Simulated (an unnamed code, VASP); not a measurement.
# CaS in VASP and in the unnamed code

```xyz
2
Lattice="0.0000 2.8250 2.8250 2.8250 0.0000 2.8250 2.8250 2.8250 0.0000" Properties=species:S:1:pos:R:3 pbc="T T T"
Ca    0.0000    0.0000    0.0000
S     2.8250    2.8250    2.8250
```

Alike in both runs: task relaxation of cell and atoms; functional LDA; k mesh 8 × 8 × 8; occupations gaussian, width 0.02 eV; no spin polarisation.

|  | VASP | unnamed code |
| --- | --- | --- |
| version | VASP 6.6.1 | unnamed code |
| potentials or method | VASP PAW LDA potentials, release 64 (Ca_sv, S), cutoff 500 eV | scalar-relativistic, plane waves, PAW |
| valence electrons in the cell | 16 | 16 |

```csv
,VASP,unnamed code,unnamed code less VASP
"gap on the k mesh at the Fermi level, each at its own relaxed structure (eV)",1.97,1.97,-0.001
relaxed volume (Å³/atom),21.61,21.53,-0.088
relaxed cell length with the largest relative difference (Å),3.939,3.934,-0.0053
```

LDA's correlation is that of Perdew and Zunger in VASP and of Perdew and Wang (1992) in the unnamed code.

Run times:

|  | VASP | unnamed code |
| --- | --- | --- |
| wall time | not given | 2 s |
| run on | 1 core | 2 threads |
| processor | Intel Xeon 8259CL | AMD EPYC 7R13 (Zen 3) |
| launch command | `mpirun -np 1 vasp_std > vasp.out` | `dft run input.yaml --threads 2 --pin off --max-ram 22528MiB --backend cpu --events-out ev --progress --plain --runs-dir out` |

Each time is that of a single run on a host shared with other jobs, which can slow it. The unnamed code's time covers its whole relaxation, of 5 steps. The unnamed code was a development build. These times show the scale of the cost.
